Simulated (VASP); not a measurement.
# Ta in VASP: further runs

Runs on Ta. Level: r2SCAN. Tasks: single point.

Everything below comes from runs of VASP 6.6.1. Logs are shortened: lines on timing, memory, paths and dates and some standing lists are left out, and cuts for length are marked.

## Step 1: The cell of the first run

The structure is cubic, space group Fm-3m (No. 225). The conventional cell has a = 4.204 Å, b = 4.204 Å, c = 4.204 Å, α = 90.00°, β = 90.00°, γ = 90.00°. Within 3.9 Å of Ta (site symmetry m-3m) lie 12 Ta at 2.97 Å.

This isn't the form of Ta at room conditions, which is bcc.

## Step 2: Single point, r2SCAN

Contents of POSCAR:

```
Ta
1.0
    1.4862599465      0.8580925803      2.4271165786
   -1.4862599465      0.8580925803      2.4271165786
    0.0000000000     -1.7161851604      2.4271165786
Ta
1
Direct
    0.0000000000      0.0000000000      0.0000000000
```

Contents of INCAR.step1:

```
SYSTEM = Ta
ALGO = Normal
EDIFF = 1E-5
ENCUT = 550
GGA = PE
GGA_COMPAT = .FALSE.
ISMEAR = 0
LASPH = .TRUE.
LCHARG = .FALSE.
LREAL = .FALSE.
LWAVE = .TRUE.
NBANDS = 12
NELM = 120
PREC = Accurate
SIGMA = 0.1
```

Contents of INCAR.step2:

```
SYSTEM = Ta
ALGO = Normal
EDIFF = 1E-6
ENCUT = 550
GGA_COMPAT = .FALSE.
ISIF = 2
ISMEAR = 0
ISTART = 1
LASPH = .TRUE.
LCHARG = .FALSE.
LMIXTAU = .TRUE.
LREAL = .FALSE.
LWAVE = .FALSE.
METAGGA = R2SCAN
NBANDS = 12
NELM = 120
PREC = Accurate
SIGMA = 0.1
```

Contents of KPOINTS:

```
k-points
0
G
  6 6 6
  0 0 0
```

Potentials or basis: VASP PAW PBE potentials, release 64 (Ta_pv).

Run with:

```sh
$ cat potpaw_PBE.64/Ta_pv/POTCAR > POTCAR
$ cp INCAR.step1 INCAR
$ mpirun -np 1 vasp_std > vasp.out
$ cp INCAR.step2 INCAR
$ mpirun -np 1 vasp_std > vasp.out
```

OUTCAR:

```text
SYSTEM = Ta
   EDIFF = 1E-6
   ENCUT = 550
   ISIF = 2
   ISMEAR = 0
   ISTART = 1
   LASPH = .TRUE.
   LREAL = .FALSE.
   METAGGA = R2SCAN
   NELM = 120
   PREC = Accurate

 ion  position               nearest neighbor table
   1  0.000  0.000  0.000-

  LATTYP: Found a trigonal (rhomboedric) cell.
 ALAT       =     2.9725723525
 COS(alpha) =     0.5000176477

  Lattice vectors:

 A1 = (   1.4862599465,   0.8580925803,   2.4271165786)
 A2 = (  -1.4862599465,   0.8580925803,   2.4271165786)
 A3 = (   0.0000000000,  -1.7161851604,   2.4271165786)

Analysis of symmetry for initial positions (statically):
=====================================================================
 Subroutine PRICEL returns:
 Original cell was already a primitive cell.

 Routine SETGRP: Setting up the symmetry group for a
 trigonal (rhombohedral) supercell.

 Subroutine GETGRP returns: Found 12 space group operations
 (whereof 12 operations were pure point group operations)
 out of a pool of 12 trial point group operations.

The static configuration has the point symmetry D_3d.

Analysis of symmetry for dynamics (positions and initial velocities):
=====================================================================
 Subroutine PRICEL returns:
 Original cell was already a primitive cell.

 Routine SETGRP: Setting up the symmetry group for a
 trigonal (rhombohedral) supercell.

 Subroutine GETGRP returns: Found 12 space group operations
 (whereof 12 operations were pure point group operations)
 out of a pool of 12 trial point group operations.

The dynamic configuration has the point symmetry D_3d.

 Subroutine INISYM returns: Found 12 space group operations
 (whereof 12 operations are pure point group operations),
 and found     1 'primitive' translations

----------------------------------------------------------------------------------------

                                     Primitive cell

  volume of cell :      18.5725

  direct lattice vectors                    reciprocal lattice vectors
     1.486259946  0.858092580  2.427116579     0.336414906  0.194229236  0.137337175
    -1.486259946  0.858092580  2.427116579    -0.336414906  0.194229236  0.137337175
     0.000000000 -1.716185160  2.427116579     0.000000000 -0.388458473  0.137337175

  length of vectors
     2.972572353  2.972572353  2.972572353     0.412021219  0.412021219  0.412021219

  position of ions in fractional coordinates (direct lattice)
     0.000000000  0.000000000  0.000000000

[... 83 lines left out ...]
   POTIM  = 0.5000    time-step for ionic-motion
   TEBEG  =    0.0;   TEEND  =   0.0 temperature during run
   PSTRESS=    0.0 pullay stress
   NELECT =      11.0000    total number of electrons
   NUPDOWN=      -1.0000    fix difference up-down
   EMIN   =  10.00;   EMAX   =-10.00  energy-range for DOS
   EFERMI =   0.00;   METHOD = LEGACY
   ISMEAR =     0;   SIGMA  =   0.10  broadening in eV -4-tet -1-fermi 0-gaus
   EFERMI_NEDOS =   21; number of points for ismear=-14 and -15
   IALGO  =     38    algorithm
   IMIX   =      4    mixing-type and parameters
     AMIX     =   0.40;   BMIX     =  1.00
     AMIX_MAG =   1.60;   BMIX_MAG =  1.00
  volume/ion in A,a.u.               =      18.57       125.33
  Fermi-wavevector in a.u.,A,eV,Ry     =   1.374829  2.598051 25.717130  1.890156
  Thomas-Fermi vector in A             =   2.500220
   LORBIT       =      0    0 simple, 1 ext, 2 COOP (PROOUT), +10 PAW based schemes
   METAGGA = R2SCAN    functional components
   LHFCALC =     F    Hartree Fock is set to
   AEXX    =    0.0000 exact exchange contribution
   IVDW    =     0    specifies the selected vdW correction
   LEPSILON=     F    determine dielectric tensor
   LRPA    =     F    only Hartree local field effects (RPA)
 non-spin polarized calculation
 Gauss-broadening in eV      SIGMA  =   0.10
  energy-cutoff  :      550.00
  volume of cell :       18.57
 maximum number of plane-waves:       556
   NGX = 11   NGY = 11   NGZ = 11

 number of electron      11.0000001 magnetization

 Free energy of the ion-electron system (eV)
  ---------------------------------------------------
  ext. energy  EPLUGINS =         0.00000000
  ---------------------------------------------------
  free energy    TOTEN  =       -48.35406044 eV

  energy without entropy =      -48.34872310  energy(sigma->0) =      -48.35139177

 E-fermi :   5.6754     XC(G=0): -13.5857

 val. band max:        5.4502104776   @ k =   0.5000   0.1667  -0.0000
 cond. band min:       5.7470513583   @ k =   0.1667   0.1667  -0.1667
 fundamental gap:      0.2968408807
 Fermi energy:         5.6754448184

 k-point     1 :       0.0000    0.0000    0.0000
  band No.  band energies     occupation
      1     -29.2741      2.00000
      2     -29.2741      2.00000
      3     -29.2741      2.00000
      4      -3.1258      2.00000
      5       5.9982      0.00001
      6       5.9987      0.00000
      7       5.9987      0.00000
      8       9.3061      0.00000
      9       9.3061      0.00000
     10      17.0027      0.00000
     11      18.5404      0.00000
     12      23.8790      0.00000
[... 331 lines left out ...]
 k-point    24 :      -0.3333    0.3333    0.0000
  band No.  band energies     occupation
      1     -30.0248      2.00000
      2     -30.0162      2.00000
      3     -29.5340      2.00000
      4       2.6338      2.00000
      5       3.3156      2.00000
      6       5.0587      2.00000
      7       8.3749      0.00000
      8      10.4456      0.00000
      9      12.9194      0.00000
     10      17.0015      0.00000
     11      18.0688      0.00000
     12      18.7950      0.00000

 [... further k-points ...]

------------------------ aborting loop because EDIFF is reached ----------------------------------------

  FORCE on cell =-STRESS in cart. coord.  units (eV):
  Direction    XX          YY          ZZ          XY          YZ          ZX
  --------------------------------------------------------------------------------------
  -------------------------------------------------------------------------------------
  Total        0.0595140      0.0595140      0.0586361      0.0000000      0.0000000     -0.0000000
  in kB        5.1340362      5.1340362      5.0583039      0.0000000      0.0000000     -0.0000000
  external PRESSURE =       5.1087921 kB  Pullay stress =       0.0000000 kB

 VOLUME and BASIS-vectors are now :
 -----------------------------------------------------------------------------
  energy-cutoff  :      550.00
  volume of cell :       18.57
      direct lattice vectors                 reciprocal lattice vectors
     1.486259946  0.858092580  2.427116579     0.336414906  0.194229236  0.137337175
    -1.486259946  0.858092580  2.427116579    -0.336414906  0.194229236  0.137337175
     0.000000000 -1.716185160  2.427116579     0.000000000 -0.388458473  0.137337175

 POSITION                                       TOTAL-FORCE (eV/Angst)
 -----------------------------------------------------------------------------------
      0.00000      0.00000      0.00000         0.000000      0.000000     -0.000000
 -----------------------------------------------------------------------------------
    total drift:                               -0.000000     -0.000000     -0.000000

  FREE ENERGIE OF THE ION-ELECTRON SYSTEM (eV)
  ---------------------------------------------------
  free  energy   TOTEN  =       -48.3540604384 eV

  energy  without entropy=      -48.3487231001  energy(sigma->0) =      -48.35139177
```

OUTCAR.step1:

```text
SYSTEM = Ta
   EDIFF = 1E-5
   ENCUT = 550
   GGA = PE
   ISMEAR = 0
   LASPH = .TRUE.
[... 578 lines left out ...]
 -----------------------------------------------------------------------------------
      0.00000      0.00000      0.00000        -0.000000      0.000000     -0.000000
 -----------------------------------------------------------------------------------
    total drift:                               -0.000000     -0.000000     -0.000000

  FREE ENERGIE OF THE ION-ELECTRON SYSTEM (eV)
  ---------------------------------------------------
  free  energy   TOTEN  =       -11.5826644067 eV

  energy  without entropy=      -11.5748138709  energy(sigma->0) =      -11.57873914
```

OSZICAR.step1:

```text
N       E                     dE             d eps       ncg     rms          rms(c)
DAV:   1     0.616856153691E+02    0.61686E+02   -0.63371E+03   768   0.906E+02
DAV:   2    -0.110383958849E+02   -0.72724E+02   -0.70834E+02   844   0.244E+02
DAV:   3    -0.120688354878E+02   -0.10304E+01   -0.10232E+01   944   0.276E+01
DAV:   4    -0.120717401618E+02   -0.29047E-02   -0.29046E-02   816   0.164E+00
DAV:   5    -0.120717513465E+02   -0.11185E-04   -0.11184E-04   964   0.991E-02    0.126E+01
DAV:   6    -0.117021265800E+02    0.36962E+00   -0.28328E-01   880   0.589E+00    0.610E+00
DAV:   7    -0.115837728730E+02    0.11835E+00   -0.35216E-01   860   0.558E+00    0.408E-01
DAV:   8    -0.115828234357E+02    0.94944E-03   -0.12470E-02   828   0.892E-01    0.224E-01
DAV:   9    -0.115826710155E+02    0.15242E-03   -0.30152E-04   848   0.186E-01    0.269E-02
DAV:  10    -0.115826644067E+02    0.66088E-05   -0.13379E-05   692   0.364E-02
   1 F= -.11582664E+02 E0= -.11578739E+02  d E =-.785054E-02
```

Wall time 20 s (1 thread of Intel Xeon 8481C, shared host); peak memory 0.15 GiB.

Results:

```
Free energy            : -48.3541 eV
Pressure               : 0.5 GPa
Band gap on the k mesh : zero (an odd number of electrons rules out a gap without spin polarisation)
```

Caveat: the k points lie up to 0.43 Å⁻¹ apart, too coarse for converged energies and pressures of a metal; the PAW data sets were made with another functional, which shifts forces and pressure a little; spin-orbit coupling is left out, which moves the levels of the heavy elements.

[end of part 1 of 2]

The gap in the log of VASP goes by the Fermi energy; the results here count the filled bands.